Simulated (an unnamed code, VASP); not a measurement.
## Mg3SiO: VASP beside the unnamed code

```xyz
5
Lattice="4.2657 0.0000 0.0000 0.0000 4.2657 0.0000 0.0000 0.0000 4.2657" Properties=species:S:1:pos:R:3 pbc="T T T"
Si    0.0000    0.0000    0.0000
O     2.1328    2.1328    2.1328
Mg    2.1328    2.1328    0.0000
Mg    2.1328    0.0000    2.1328
Mg    0.0000    2.1328    2.1328
```

Alike in both runs: task single point; functional r2SCAN; k mesh 6 × 6 × 6; occupations fermi-dirac, width 0.02 eV; no spin polarisation.

|  | VASP | unnamed code |
| --- | --- | --- |
| version | VASP 6.6.1 | unnamed code |
| potentials or method | VASP PAW PBE potentials, release 64 (Si, O, Mg_sv) | plane waves, PAW |
| plane-wave cutoff (eV) | 920 | 500 |
| valence electrons in the cell | 40 | 40 |

```tsv
	VASP	unnamed code	unnamed code less VASP
pressure (GPa)	-4.6	-4.6	+0.01
```

VASP's potentials were made for PBE, not for r2SCAN.

Run times:

|  | VASP | unnamed code |
| --- | --- | --- |
| wall time | not given | 2.8 s |
| run on | 1 core | 2 threads |
| processor | Intel Xeon Platinum 8488C (Sapphire Rapids) | Arm Neoverse V2 |
| launch command | `mpirun -np 1 vasp_std > vasp.out` | `dft run input.yaml --threads 2 --pin off --max-ram 3686MiB --backend cpu --events-out ev --progress --plain --runs-dir out` |

Each run was timed once on a host shared with other jobs, which can slow it. A run may also have computed things that aren't shown. The unnamed code was a development build. These times show the scale of the cost.
